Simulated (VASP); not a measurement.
# HfN (P4/nmm) in VASP: notebook

The runs below take HfN through single point, relaxation of shape and atoms at fixed volume, with r2SCAN, PBE.

Program: VASP 6.6.1. These are calculated values, not measurements. Logs are shortened: lines on timing, memory, paths and dates and some standing lists are left out, and cuts for length are marked.

## (1) The cell of the first run

It takes space group P4/nmm (No. 129, tetragonal). The conventional cell has a = 3.857 Å, b = 3.857 Å, c = 4.818 Å, α = 90.00°, β = 90.00°, γ = 90.00°. Hf (site symmetry 4mm) has 4 N at 2.11 Å within 2.8 Å. N (site symmetry -4m2) has 4 Hf at 2.11 Å and 4 N at 2.73 Å within 2.8 Å.

## (2) Single point, r2SCAN

The input, POSCAR:

```
HfN
1.0
    3.8567057347      0.0000000000      0.0000000000
    0.0000000000      3.8567057347      0.0000000000
    0.0000000000      0.0000000000      4.8184718836
Hf N
2 2
Direct
    0.5000000000      0.0000000000      0.1768716561
    0.0000000000      0.5000000000      0.8231283439
    0.0000000000      0.0000000000      0.0000000000
    0.5000000000      0.5000000000      0.0000000000
```

The input, INCAR.step1:

```
PREC = Accurate ; ENCUT = 520
ISMEAR = 0 ; SIGMA = 0.05
LREAL = False ; LASPH = True
NELM = 80 ; NBANDS = 23
GGA = PE ; ALGO = Normal
EDIFF = 1E-4 ; LWAVE = True
LCHARG = False
```

The input, INCAR.step2:

```
PREC = Accurate ; ENCUT = 520
EDIFF = 1E-7 ; ISMEAR = 0
SIGMA = 0.05 ; LREAL = False
LASPH = True ; NELM = 80
ALGO = Normal ; ISIF = 2
LWAVE = False ; LCHARG = True
METAGGA = R2SCAN ; LMIXTAU = True
LELF = True ; LVHAR = True
NBANDS = 23 ; ISTART = 1
```

The input, KPOINTS:

```
regular mesh
0
Gamma
  10 10 8
```

Potentials or basis: VASP PAW PBE potentials, release 64 (Hf_pv, N).

Run with:

```
cat potpaw_PBE.64/Hf_pv/POTCAR potpaw_PBE.64/N/POTCAR > POTCAR
cp INCAR.step1 INCAR
mpirun -np 1 vasp_std > vasp.out
cp INCAR.step2 INCAR
mpirun -np 1 vasp_std > vasp.out
```

OUTCAR:

```text
PREC = Accurate
   ENCUT = 520
   EDIFF = 1E-7
   ISMEAR = 0
   LREAL = False
   LASPH = True
   NELM = 80
   ISIF = 2
   METAGGA = R2SCAN
   ISTART = 1

 ion  position               nearest neighbor table
   1  0.500  0.000  0.177-   3 2.11   4 2.11   4 2.11   3 2.11   2 3.22   2 3.22   2 3.22   2 3.22

   2  0.000  0.500  0.823-   3 2.11   4 2.11   3 2.11   4 2.11   1 3.22   1 3.22   1 3.22   1 3.22

   3  0.000  0.000  0.000-   1 2.11   2 2.11   2 2.11   1 2.11
   4  0.500  0.500  0.000-   1 2.11   2 2.11   1 2.11   2 2.11

  LATTYP: Found a simple tetragonal cell.
 ALAT       =     3.8567057347
 C/A-ratio  =     1.2493750405

  Lattice vectors:

 A1 = (   3.8567057347,   0.0000000000,   0.0000000000)
 A2 = (   0.0000000000,   3.8567057347,   0.0000000000)
 A3 = (   0.0000000000,   0.0000000000,   4.8184718836)

Analysis of symmetry for initial positions (statically):
=====================================================================
 Subroutine PRICEL returns:
 Original cell was already a primitive cell.

 Routine SETGRP: Setting up the symmetry group for a
 simple tetragonal supercell.

 Subroutine GETGRP returns: Found 16 space group operations
 (whereof  8 operations were pure point group operations)
 out of a pool of 16 trial point group operations.

The static configuration has the point symmetry D_2d.
 The point group associated with its full space group is D_4h.

Analysis of symmetry for dynamics (positions and initial velocities):
=====================================================================
 Subroutine PRICEL returns:
 Original cell was already a primitive cell.

 Routine SETGRP: Setting up the symmetry group for a
 simple tetragonal supercell.

 Subroutine GETGRP returns: Found 16 space group operations
 (whereof  8 operations were pure point group operations)
 out of a pool of 16 trial point group operations.

The dynamic configuration has the point symmetry D_2d.
 The point group associated with its full space group is D_4h.

 Subroutine INISYM returns: Found 16 space group operations
 (whereof  8 operations are pure point group operations),
 and found     1 'primitive' translations

----------------------------------------------------------------------------------------

                                     Primitive cell

  volume of cell :      71.6708

  direct lattice vectors                    reciprocal lattice vectors
     3.856705735  0.000000000  0.000000000     0.259288644  0.000000000  0.000000000
     0.000000000  3.856705735  0.000000000     0.000000000  0.259288644  0.000000000
     0.000000000  0.000000000  4.818471884     0.000000000  0.000000000  0.207534676

  length of vectors
     3.856705735  3.856705735  4.818471884     0.259288644  0.259288644  0.207534676

  position of ions in fractional coordinates (direct lattice)
     0.500000000  0.000000000  0.176871656
     0.000000000  0.500000000  0.823128344
     0.000000000  0.000000000  0.000000000
     0.500000000  0.500000000  0.000000000

  ion indices of the primitive-cell ions
   primitive index   ion index
                 1           1
                 2           2
                 3           3
                 4           4

----------------------------------------------------------------------------------------

 KPOINTS: regular mesh

Automatic generation of k-mesh.
 Grid dimensions read from file:
 generate k-points for:   10   10    8

 Generating k-lattice:

  Cartesian coordinates                     Fractional coordinates (reciprocal lattice)
     0.025928864  0.000000000  0.000000000     0.100000000  0.000000000  0.000000000
     0.000000000  0.025928864  0.000000000     0.000000000  0.100000000  0.000000000
     0.000000000  0.000000000  0.025941834     0.000000000  0.000000000  0.125000000

  Length of vectors
     0.025928864  0.025928864  0.025941834

  Shift w.r.t. Gamma in fractional coordinates (k-lattice)
     0.000000000  0.000000000  0.000000000

 Subroutine IBZKPT returns following result:
 ===========================================

 Found    105 irreducible k-points:

 Following reciprocal coordinates:
            Coordinates               Weight
  0.000000  0.000000  0.000000      1.000000
  0.100000  0.000000  0.000000      4.000000
  0.200000  0.000000  0.000000      4.000000
  0.300000  0.000000  0.000000      4.000000
  0.400000  0.000000  0.000000      4.000000
  0.500000  0.000000  0.000000      2.000000
[... 16 lines left out ...]
  0.100000  0.000000  0.125000      8.000000
  0.200000  0.000000  0.125000      8.000000
 [... further k-points ...]
   k-points           NKPTS =    105   k-points in BZ     NKDIM =    105   number of bands    NBANDS=     23
   number of dos      NEDOS =    301   number of ions     NIONS =      4
   total plane-waves  NPLWV =  32400
   dimension x,y,z NGX =    30 NGY =   30 NGZ =   36
   dimension x,y,z NGXF=    60 NGYF=   60 NGZF=   72
   ions per type =               2   2
   NGX,Y,Z   is equivalent  to a cutoff of  12.93, 12.93, 12.42 a.u.
   NGXF,Y,Z  is equivalent  to a cutoff of  25.86, 25.86, 24.84 a.u.
 SYSTEM =  unknown system
   PREC   = accura    normal or accurate (medium, high low for compatibility)
   ISTART =      1    job   : 0-new  1-cont  2-samecut
   ICHARG =      0    charge: 1-file 2-atom 10-const
   ISPIN  =      1    spin polarized calculation?
   LNONCOLLINEAR =      F non collinear calculations
   LSORBIT =      F    spin-orbit coupling
   LASPH  =      T    aspherical Exc in radial PAW
   ENCUT  =  520.0 eV  38.22 Ry    6.18 a.u.   7.17  7.17  8.96*2*pi/ulx,y,z
   NELM   =     80;   NELMIN=  2; NELMDL=  0     # of ELM steps
   EDIFF  = 0.1E-06   stopping-criterion for ELM
   LREAL  =      F    real-space projection
   EDIFFG = 0.1E-05   stopping-criterion for IOM
   NSW    =      0    number of steps for IOM
   IBRION =     -1    ionic relax: 0-MD 1-quasi-New 2-CG
   NFREE  =      0    steps in history (QN), initial steepest desc. (CG)
   ISIF   =      2    stress and relaxation
   ISYM   =      2    0-nonsym 1-usesym 2-fastsym
   POTIM  = 0.5000    time-step for ionic-motion
   TEBEG  =    0.0;   TEEND  =   0.0 temperature during run
   PSTRESS=    0.0 pullay stress
   NELECT =      30.0000    total number of electrons
   NUPDOWN=      -1.0000    fix difference up-down
   EMIN   =  10.00;   EMAX   =-10.00  energy-range for DOS
   EFERMI =   0.00;   METHOD = LEGACY
   ISMEAR =     0;   SIGMA  =   0.05  broadening in eV -4-tet -1-fermi 0-gaus
   EFERMI_NEDOS =   21; number of points for ismear=-14 and -15
   IALGO  =     38    algorithm
   IMIX   =      4    mixing-type and parameters
     AMIX     =   0.40;   BMIX     =  1.00
     AMIX_MAG =   1.60;   BMIX_MAG =  1.00
  volume/ion in A,a.u.               =      17.92       120.91
  Fermi-wavevector in a.u.,A,eV,Ry     =   1.224619  2.314195 20.404558  1.499693
  Thomas-Fermi vector in A             =   2.359687
   LORBIT       =      0    0 simple, 1 ext, 2 COOP (PROOUT), +10 PAW based schemes
   METAGGA = R2SCAN    functional components
   LHFCALC =     F    Hartree Fock is set to
   AEXX    =    0.0000 exact exchange contribution
   IVDW    =     0    specifies the selected vdW correction
   LEPSILON=     F    determine dielectric tensor
   LRPA    =     F    only Hartree local field effects (RPA)
 non-spin polarized calculation
 Gauss-broadening in eV      SIGMA  =   0.05
  energy-cutoff  :      520.00
  volume of cell :       71.67
 maximum number of plane-waves:      1964
 NGX is ok and might be reduce to    30

 number of electron      30.0000003 magnetization

 Free energy of the ion-electron system (eV)
  ---------------------------------------------------
  ext. energy  EPLUGINS =         0.00000000
  ---------------------------------------------------
  free energy    TOTEN  =      -114.15810420 eV

  energy without entropy =     -114.15654156  energy(sigma->0) =     -114.15732288

 E-fermi :   3.8892     XC(G=0): -10.7995

 val. band max:        3.8878623705   @ k =   0.4000   0.2000   0.0000
 cond. band min:       3.9105605295   @ k =   0.4000   0.2000   0.5000
 fundamental gap:      0.0226981590
 Fermi energy:         3.8891722081

 k-point     1 :       0.0000    0.0000    0.0000
  band No.  band energies     occupation
      1     -28.8911      2.00000
      2     -28.7653      2.00000
      3     -28.7653      2.00000
      4     -28.6138      2.00000
      5     -28.4909      2.00000
      6     -28.4909      2.00000
[... 15 lines left out ...]
     22       9.1111      0.00000
     23       9.7289      0.00000

 k-point     2 :       0.1000    0.0000    0.0000
  band No.  band energies     occupation
      1     -28.8935      2.00000
      2     -28.7853      2.00000
      3     -28.7581      2.00000
      4     -28.6050      2.00000
      5     -28.5000      2.00000
      6     -28.4971      2.00000
[... 15 lines left out ...]
     22       9.2985      0.00000
     23       9.3909      0.00000

 k-point     3 :       0.2000    0.0000    0.0000
  band No.  band energies     occupation
      1     -28.9011      2.00000
      2     -28.8297      2.00000
      3     -28.7373      2.00000
      4     -28.5898      2.00000
      5     -28.5221      2.00000
      6     -28.5152      2.00000
[... 15 lines left out ...]
     22       9.0883      0.00000
     23       9.7117      0.00000

 k-point     4 :       0.3000    0.0000    0.0000
  band No.  band energies     occupation
      1     -28.9135      2.00000
      2     -28.8769      2.00000
      3     -28.7054      2.00000
      4     -28.5788      2.00000
      5     -28.5455      2.00000
      6     -28.5439      2.00000
[... 15 lines left out ...]
     22       9.4970      0.00000
     23       9.7106      0.00000

 k-point     5 :       0.4000    0.0000    0.0000
  band No.  band energies     occupation
      1     -28.9258      2.00000
      2     -28.9121      2.00000
      3     -28.6658      2.00000
      4     -28.5809      2.00000
      5     -28.5730      2.00000
      6     -28.5615      2.00000
[... 15 lines left out ...]
     22       9.7351      0.00000
     23       9.7485      0.00000

 k-point     6 :       0.5000    0.0000    0.0000
  band No.  band energies     occupation
      1     -28.9280      2.00000
      2     -28.9280      2.00000
      3     -28.6228      2.00000
      4     -28.6228      2.00000
      5     -28.5691      2.00000
      6     -28.5691      2.00000
[... 15 lines left out ...]
     22       9.7304      0.00000
     23       9.7919      0.00000

 k-point     7 :       0.1000    0.1000    0.0000
  band No.  band energies     occupation
      1     -28.8959      2.00000
      2     -28.7884      2.00000
      3     -28.7691      2.00000
      4     -28.5952      2.00000
      5     -28.5207      2.00000
      6     -28.4912      2.00000
[... 353 lines left out ...]
     22       8.5701      0.00000
     23       9.9067      0.00000

 k-point    21 :       0.5000    0.5000    0.0000
  band No.  band energies     occupation
      1     -29.0003      2.00000
      2     -29.0003      2.00000
      3     -28.7292      2.00000
      4     -28.7292      2.00000
      5     -28.4946      2.00000
      6     -28.4946      2.00000
[... 15 lines left out ...]
     22       8.6977      0.00000
     23       9.8411      0.00000

 k-point    22 :       0.0000    0.0000    0.1250
  band No.  band energies     occupation
      1     -28.8887      2.00000
      2     -28.7644      2.00000
      3     -28.7644      2.00000
      4     -28.6175      2.00000
      5     -28.4918      2.00000
      6     -28.4918      2.00000
[... 15 lines left out ...]
     22       9.2885      0.00000
     23       9.7893      0.00000

 k-point    23 :       0.1000    0.0000    0.1250
  band No.  band energies     occupation
      1     -28.8916      2.00000
      2     -28.7850      2.00000
      3     -28.7572      2.00000
      4     -28.6080      2.00000
      5     -28.5004      2.00000
      6     -28.4980      2.00000
[... 15 lines left out ...]
     22       9.3616      0.00000
     23       9.5713      0.00000

 k-point    24 :       0.2000    0.0000    0.1250
  band No.  band energies     occupation
      1     -28.9006      2.00000
      2     -28.8304      2.00000
      3     -28.7366      2.00000
      4     -28.5915      2.00000
      5     -28.5212      2.00000
      6     -28.5160      2.00000
[... 15 lines left out ...]
     22       8.9778      0.00000
     23       9.7750      0.00000

 [... further k-points ...]

------------------------ aborting loop because EDIFF is reached ----------------------------------------

  FORCE on cell =-STRESS in cart. coord.  units (eV):
  Direction    XX          YY          ZZ          XY          YZ          ZX
  --------------------------------------------------------------------------------------
  -------------------------------------------------------------------------------------
  Total       -2.2223785     -2.2223785     -0.6027040      0.0000000      0.0000000     -0.0000000
  in kB      -49.6805361    -49.6805361    -13.4732482      0.0000000      0.0000000     -0.0000000
  external PRESSURE =     -37.6114402 kB  Pullay stress =       0.0000000 kB

 VOLUME and BASIS-vectors are now :
 -----------------------------------------------------------------------------
  energy-cutoff  :      520.00
  volume of cell :       71.67
      direct lattice vectors                 reciprocal lattice vectors
     3.856705735  0.000000000  0.000000000     0.259288644  0.000000000  0.000000000
     0.000000000  3.856705735  0.000000000     0.000000000  0.259288644  0.000000000
     0.000000000  0.000000000  4.818471884     0.000000000  0.000000000  0.207534676

 POSITION                                       TOTAL-FORCE (eV/Angst)
 -----------------------------------------------------------------------------------
      1.92835      0.00000      0.85225         0.000000      0.000000     -0.489806
      0.00000      1.92835      3.96622        -0.000000     -0.000000      0.489806
      0.00000      0.00000      0.00000        -0.000000     -0.000000      0.000000
      1.92835      1.92835      0.00000        -0.000000     -0.000000      0.000000
 -----------------------------------------------------------------------------------
    total drift:                                0.000000      0.000000     -0.000000

  FREE ENERGIE OF THE ION-ELECTRON SYSTEM (eV)
  ---------------------------------------------------
  free  energy   TOTEN  =      -114.1581041993 eV

  energy  without entropy=     -114.1565415564  energy(sigma->0) =     -114.15732288
```

It took 4.5 min on 1 thread of Intel Xeon 6975P-C (Granite Rapids), shared host; peak memory 0.29 GiB.

Results:

| Item | Value |
| --- | --- |
| Free energy | -114.1581 eV |
| Pressure | -3.8 GPa |
| Largest force | 0.490 eV/Å |
| Band gap on the k mesh | zero (bands 15 and 16 overlap by 2.44 eV) |

Forces on the atoms (eV/Å):
```
Hf   0.000  0.000 -0.490
Hf   0.000  0.000  0.490
N    0.000  0.000  0.000
N    0.000  0.000  0.000
```

Stress tensor (GPa, compression positive):
```
-4.97  0.00  0.00
 0.00 -4.97  0.00
 0.00  0.00 -1.35
```

Caveat: the cell stands under tension; the PAW data sets were made with another functional, which shifts forces and pressure a little; spin-orbit coupling is left out, which moves the levels of the heavy elements.

## (3) Single point, PBE

The input, INCAR:

```
ALGO = Normal
EDIFF = 1E-6
ENCUT = 520
GGA = PE
ISIF = 2
ISMEAR = 0
LASPH = T
LCHARG = F
LREAL = F
LWAVE = F
NBANDS = 23
NELM = 100
PREC = Accurate
SIGMA = 0.025
```

The input, KPOINTS:

```
k-points
0
Gamma
  12 12 10
```

POSCAR is that of step 2.

Potentials or basis: VASP PAW PBE potentials, release 64 (Hf_pv, N).

Run with:

```
cat potpaw_PBE.64/Hf_pv/POTCAR potpaw_PBE.64/N/POTCAR > POTCAR
mpirun -np 1 vasp_std > vasp.out
```

Run time: 2.1 min. Hardware: 1 thread of Intel Xeon 6975P-C (Granite Rapids), shared host; peak memory 0.35 GiB.

The run converged. Its results:

```
Free energy            : -41.2324 eV
Pressure               : -1.3 GPa
Largest force          : 0.183 eV/Å
Band gap on the k mesh : zero (bands 15 and 16 overlap by 2.22 eV)
```

Forces in eV/Å, atoms in the order of the input:
```
Hf   0.000  0.000 -0.183
Hf   0.000  0.000  0.183
N    0.000  0.000  0.000
N    0.000  0.000  0.000
```

Stress tensor (GPa, compression positive):
```
-1.56  0.00  0.00
 0.00 -1.56  0.00
 0.00  0.00 -0.76
```

Levels at points of the mesh, in eV from the Fermi level:
```
           k point  band 12  band 13  band 14  band 15  band 16  band 17  band 18  band 19
(0.00, 0.00, 0.00)    -4.35    -2.37    -2.37    -2.33     0.58     2.94     3.56     3.56
(0.50, 0.00, 0.00)    -4.69    -3.68    -3.68    -1.17    -1.17     2.80     2.80     2.82
(0.50, 0.50, 0.00)    -3.47    -2.65    -2.65    -0.08    -0.08     0.29     0.29     3.24
(0.00, 0.00, 0.50)    -4.54    -2.53    -2.53    -1.14     0.72     2.95     3.73     3.73
(0.50, 0.00, 0.50)    -4.77    -4.06    -4.06     0.15     0.15     2.29     2.29     3.48
(0.50, 0.50, 0.50)    -3.46    -3.15    -3.15     1.05     1.05     1.12     1.12     1.93
```

Caveat: spin-orbit coupling is left out, which moves the levels of the heavy elements.

## (4) Relaxation of shape and atoms at fixed volume, PBE (16.93 Å³/atom)

This run uses another cell than the first one, of 16.93 Å³/atom.

The input, INCAR:

```
  PREC = Accurate
  ENCUT = 600
  EDIFF = 1E-6
  ISMEAR = 0
  SIGMA = 0.05
  LREAL = F
  LASPH = T
  NELM = 80
  ALGO = Normal
  ISIF = 4
  LWAVE = F
  LCHARG = F
  GGA = PE
  IBRION = 2
  NSW = 60
  EDIFFG = -0.01
```

The input, KPOINTS:

```
regular mesh
0
Gamma
  10 10 8
```

The input, POSCAR:

```
HfN
1.0
    3.8208295437      0.0000000000      0.0000000000
    0.0000000000      3.8208295437      0.0000000000
    0.0000000000      0.0000000000      4.6393679557
Hf N
2 2
Direct
    0.5000000000      0.0000000000      0.1820217864
    0.0000000000      0.5000000000      0.8179782136
    0.0000000000      0.0000000000      0.0000000000
    0.5000000000      0.5000000000      0.0000000000
```

Run with:

```
cat potpaw_PBE.64/Hf_pv/POTCAR potpaw_PBE.64/N/POTCAR > POTCAR
mpirun -np 1 vasp_std > vasp.out
```

It took 3 min on 1 thread of Intel Xeon 6975P-C (Granite Rapids), shared host; peak memory 0.3 GiB.

Results (log left out):

- Free energy: -41.2023 eV
- Energy gained by relaxing: 0.3 meV/atom
- Ionic steps: 6
- Pressure after relaxing: 3.3 GPa
- Largest force after relaxing: 0.005 eV/Å
- Band gap on the k mesh: zero (bands 15 and 16 overlap by 2.26 eV)

Forces in eV/Å, atoms in the order of the input:
```
Hf   0.000  0.000  0.005
Hf   0.000  0.000 -0.005
N    0.000  0.000  0.000
N    0.000  0.000  0.000
```

The path:
```csv
step,energy change (eV),largest force (eV/Å),pressure (GPa),volume (Å³)
1,0.0000,0.1081,4.06,67.73
2,-0.0010,0.0399,3.29,67.73
3,-0.0010,0.0274,3.36,67.73
4,-0.0011,0.0184,3.35,67.73
5,-0.0012,0.0101,3.33,67.73
6,-0.0012,0.0054,3.31,67.73
```

Final structure:
```cif
data_structure
_symmetry_space_group_name_H-M 'P 1'
_symmetry_Int_Tables_number 1
_cell_length_a 3.8325
_cell_length_b 3.8325
_cell_length_c 4.6111
_cell_angle_alpha 90.000
_cell_angle_beta 90.000
_cell_angle_gamma 90.000
_cell_volume 67.73
loop_
_atom_site_label
_atom_site_type_symbol
_atom_site_fract_x
_atom_site_fract_y
_atom_site_fract_z
_atom_site_occupancy
Hf1 Hf 0.50000 0.00000 0.18229 1
Hf2 Hf 0.00000 0.50000 0.81771 1
N1 N 0.00000 0.00000 0.00000 1
N2 N 0.50000 0.50000 0.00000 1
```

Levels at points of the mesh, in eV from the Fermi level:
```csv
k point,band 12,band 13,band 14,band 15,band 16,band 17,band 18,band 19
"(0.00, 0.00, 0.00)",-4.36,-2.34,-2.34,-2.34,0.58,3.03,3.50,3.50
"(0.50, 0.00, 0.00)",-4.70,-3.68,-3.68,-1.26,-1.26,2.81,2.81,2.91
"(0.50, 0.50, 0.00)",-3.52,-2.62,-2.62,-0.22,-0.22,0.22,0.22,3.58
"(0.00, 0.00, 0.50)",-4.63,-2.57,-2.57,-0.94,0.77,3.15,3.73,3.73
"(0.50, 0.00, 0.50)",-4.81,-4.15,-4.15,0.24,0.24,2.61,2.61,3.67
"(0.50, 0.50, 0.50)",-3.51,-3.27,-3.27,1.00,1.00,1.16,1.16,2.16
```

Caveat: spin-orbit coupling is left out, which moves the levels of the heavy elements.

(Continued in part 2 of 2.)

The gap in the log of VASP goes by the Fermi energy; the results here count the filled bands.